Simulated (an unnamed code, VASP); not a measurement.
# SrAl2O2 in VASP and in the unnamed code

```
Sr Al O
1.0
     3.93794    0.00000    0.00000
    -1.96897    3.41036    0.00000
     0.00000    0.00000    6.55687
Sr Al O
1 2 2
Direct
  0.00000 0.00000 0.00000
  0.33333 0.66667 0.61946
  0.66667 0.33333 0.38054
  0.33333 0.66667 0.23811
  0.66667 0.33333 0.76189
```

Change from the starting cell: species swapped into the MgZn2Sb2 type (P-3m1, No. 164).

Alike in both runs: task relaxation of cell and atoms; functional PBE; k mesh 6 × 6 × 4; occupations gaussian, width 0.1 eV; no spin polarisation.

```csv
,VASP,unnamed code
version,VASP 6.6.1,unnamed code
potentials or method,"VASP PAW PBE potentials, release 64 (Sr_sv, Al, O)","scalar-relativistic, plane waves, PAW"
plane-wave cutoff (eV),600,420
valence electrons in the cell,28,28
```

The unnamed code gave:

```
gap on the k mesh at the Fermi level, each at its own relaxed structure (eV)  : none
relaxed volume (Å³/atom)                                                      : 13.51
relaxed length of the cell vector where the two differ most in proportion (Å) : 3.071
```

Question: What did VASP give for the same quantities?

Answer: gap on the k mesh at the Fermi level, each at its own relaxed structure (eV): none; relaxed volume (Å³/atom): 13.55; relaxed length of the cell vector where the two differ most in proportion (Å): 3.078.

A gap of «none» marks a metal or a gap that the smearing closes.

Noted on VASP's run: the volume moved by over 15 %.

Time and hardware:

- unnamed code: 60 s of wall time on 1 thread of an Intel Xeon at 2.7 GHz, started by `dft run input.yaml --threads 1 --pin off --max-ram 2560MiB --backend cpu --events-out ev --progress --plain --runs-dir out`.

Each run was timed once on a shared host, so it is rough. The unnamed code's time covers its whole relaxation, of 18 steps. The unnamed code was a development build. These times show the scale of the cost.
